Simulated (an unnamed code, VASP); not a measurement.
One calculation of Si2W, two programs

Contents of INCAR:

```
  PREC = Accurate
  ENCUT = 520
  EDIFF = 1E-6
  ISMEAR = -1
  SIGMA = 0.03
  LREAL = F
  LASPH = T
  NELM = 100
  ALGO = Normal
  ISIF = 2
  LWAVE = F
  LCHARG = F
  GGA = PS
  NBANDS = 18
```

KPOINTS

```
Automatic mesh
0
Gamma
  18 18 18
```

Contents of POSCAR:

```
Si2W
1.0
   -1.6381200000      1.6381200000      3.9400000000
    1.6381200000     -1.6381200000      3.9400000000
    1.6381200000      1.6381200000     -3.9400000000
Si W
2 1
Direct
    0.3330000000      0.3330000000      0.0000000000
    0.6670000000      0.6670000000      0.0000000000
    0.0000000000      0.0000000000      0.0000000000
```

Input for the unnamed code:

```yaml
crystal:
  lattice:
    - [-1.63812, 1.63812, 3.94]
    - [1.63812, -1.63812, 3.94]
    - [1.63812, 1.63812, -3.94]
  atoms:
    - { symbol: Si, position: [0.333, 0.333, 0.0] }
    - { symbol: Si, position: [0.667, 0.667, 0.0] }
    - { symbol: W, position: [0.0, 0.0, 0.0] }
kpoints:
  mp_grid: { grid: [18, 18, 18] }
  band_path:
    path:
      - [0.0, 0.0, 0.0]
      - [0.0, 0.0, 0.5]
      - [0.25, 0.25, 0.25]
      - [0.0, 0.5, 0.0]
      - [0.0, 0.0, 0.0]
      - [0.5, 0.5, -0.5]
      - [0.2932154451, 0.7067845549, -0.2932154451]
      - [-0.2932154451, 0.2932154451, 0.2932154451]
      - [0.0, 0.0, 0.0]
    npoints: 5
scf:
  occupations: { method: fermi_dirac, width: 0.03 }
hamiltonian:
  xc: pbesol
  pseudopotentials: { kind: all_electron, lapw: { basis_error: 0.0005 } }
output:
  forces: true
  stress: true
  eigenvalues: true
```

Change from the starting cell: equal xx and yy strain of +2 %.

Alike in both runs: task single point; functional PBEsol; k mesh 18 × 18 × 18; occupations fermi-dirac, width 0.03 eV; no spin polarisation.

```csv
,VASP,unnamed code
version,VASP 6.6.1,unnamed code
potentials or method,"VASP PAW PBE potentials, release 64 (Si, W_sv), cutoff 520 eV","all-electron LAPW, scalar-relativistic"
```

VASP gave:

| Item | Value |
| --- | --- |
| pressure (GPa) | -10.9 |
| traceless stress, the component that is largest in VASP (GPa) | 2.59 |
| rms of the force components (eV/Å) | 0.159 |

Q: Which values does the unnamed code return?

A: Pressure (GPa): -11.1; traceless stress, the component that is largest in VASP (GPa): 2.59; rms of the force components (eV/Å): 0.161.

VASP's potentials were made for PBE, not for PBEsol. Atom by atom the forces differ by 0.002 eV/Å (rms over components). The unnamed code ran all-electron here, and VASP with PAW potentials.

Spin-orbit coupling is off throughout.

Run times:

- unnamed code: 243 s of wall time on 1 thread of an Arm Neoverse V1, started by `dft run input.yaml --threads 1 --pin off --max-ram 4096MiB --backend cpu --events-out ev --progress --plain --runs-dir out`.

Each time is that of a single run on a host shared with other jobs, which can slow it. A time includes anything else that the run computed. The unnamed code was a development build.
